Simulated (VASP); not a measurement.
Ir4Pt3, 7 atoms in the cell. Symmetry: F-43m, No. 216, cubic system. Conventional cell: a = 8.820 Å, b = 8.820 Å, c = 8.820 Å, α = 90.00°, β = 90.00°, γ = 90.00°. Within 3.1 Å of Ir (site symmetry 3m) lie 1 Pt at 2.32 Å and 3 Ir at 2.44 Å. Within 4.9 Å of Pt (site symmetry -43m) lie 12 Ir at 3.75 Å and 8 Pt at 3.82 Å. Within 4.7 Å of Pt (site symmetry -43m) lie 12 Ir at 3.61 Å and 10 Pt at 3.82 to 4.41 Å. Pt (site symmetry -43m) has 4 Ir at 2.32 Å within 3.1 Å. The cell was generated, and may not be a known phase.

| Item | Value |
| --- | --- |
| Program | VASP 6.6.1 |
| Task | single point |
| Functional | PBE |
| Potentials or basis | VASP PAW PBE potentials, release 64 (Ir_sv_GW, Pt_sv_GW) |
| Cutoff | 570 eV |
| k mesh | 4 × 4 × 4 |
| Occupations | gaussian, width 0.2 eV |
| Spin | no spin polarisation |
| Dipole correction | no |
| Further INCAR settings | ALGO = Normal; EDIFF = 1e-06; NBANDS = 70 |

Potentials or basis: VASP PAW PBE potentials, release 64 (Ir_sv_GW, Pt_sv_GW).

Command:

```sh
$ cat potpaw_PBE.64/Ir_sv_GW/POTCAR potpaw_PBE.64/Pt_sv_GW/POTCAR > POTCAR
$ mpirun -np 1 vasp_std > vasp.out
```

Hardware: 1 thread of AMD EPYC 7R43 64-Core Processor (Zen 3) (shared host).

Task: How long does it take, and how much memory?

Result: Run time: 9.7 min on 1 thread of AMD EPYC 7R43 64-Core Processor (Zen 3) (shared host), peak memory 0.34 GiB. Counts: scf iterations 33, k points 8.
